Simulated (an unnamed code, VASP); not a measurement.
# Li2Se in VASP and in the unnamed code

Contents of INCAR:

```
SYSTEM = Li2Se
  PREC = Accurate
  ENCUT = 750
  EDIFF = 1E-6
  ISMEAR = 0
  SIGMA = 0.1
  LREAL = .FALSE.
  LASPH = .TRUE.
  NELM = 120
  ALGO = Normal
  ISIF = 2
  LWAVE = .FALSE.
  LCHARG = .FALSE.
  GGA = PS
  NBANDS = 13
  GGA_COMPAT = .FALSE.
```

The input KPOINTS:

```
regular mesh
0
G
  6 6 6
  0 0 0
```

File POSCAR:

```
Li2Se
1.0
    0.0000000000      3.1715095562      3.1715095562
    3.1715095562      0.0000000000      3.1715095562
    3.1715095562      3.1715095562      0.0000000000
Li Se
2 1
Direct
    0.2500000000      0.2500000000      0.2500000000
    0.7500000000      0.7500000000      0.7500000000
    0.0000000000      0.0000000000      0.0000000000
```

Input for the unnamed code:

```yaml
crystal:
  lattice:
    - [0.0, 3.1715095562, 3.1715095562]
    - [3.1715095562, 0.0, 3.1715095562]
    - [3.1715095562, 3.1715095562, 0.0]
  atoms:
    - { symbol: Li, position: [0.25, 0.25, 0.25] }
    - { symbol: Li, position: [0.75, 0.75, 0.75] }
    - { symbol: Se, position: [0.0, 0.0, 0.0] }
basis:
  ecutwfc: 420
kpoints:
  mp_grid: { grid: [6, 6, 6] }
hamiltonian:
  xc: pbesol
scf:
  occupations: { method: gaussian, width: 0.1 }
output:
  forces: true
  stress: true
  eigenvalues: true
```

Alike in both runs: task single point; functional PBEsol; k mesh 6 × 6 × 6; occupations gaussian, width 0.1 eV; no spin polarisation.

|  | VASP | unnamed code |
| --- | --- | --- |
| version | VASP 6.6.1 | unnamed code |
| potentials or method | VASP PAW PBE potentials, release 64 (Li_sv, Se) | scalar-relativistic, plane waves, PAW |
| plane-wave cutoff (eV) | 750 | 420 |
| valence electrons in the cell | 12 | 22 |

```tsv
	VASP	unnamed code	unnamed code less VASP
gap on the k mesh at the Fermi level (eV)	2.62	2.62	-0.003
least direct gap on the mesh (eV)	2.62	2.62	-0.003
pressure (GPa)	-4.7	-4.7	+0.02
```

VASP's potentials were made for PBE, not for PBEsol. VASP's potentials hold 12 valence electrons a cell and the unnamed code's 22, so a difference there can come from the potentials and not from the codes.

Time and hardware:

|  | VASP | unnamed code |
| --- | --- | --- |
| wall time | not given | 0.66 s |
| run on | 1 core | 1 thread |
| processor | AMD EPYC 7R13 (Zen 3) | not recorded |
| launch command | `mpirun -np 1 vasp_std > vasp.out` | `dft run input.yaml --threads 1 --pin off --max-ram 1331MiB --backend cpu --events-out ev --progress --plain --runs-dir out` |

Each time is that of a single run on a host shared with other jobs, which can slow it. A run may also have computed things that aren't shown. The unnamed code was a development build. These times show the scale of the cost.
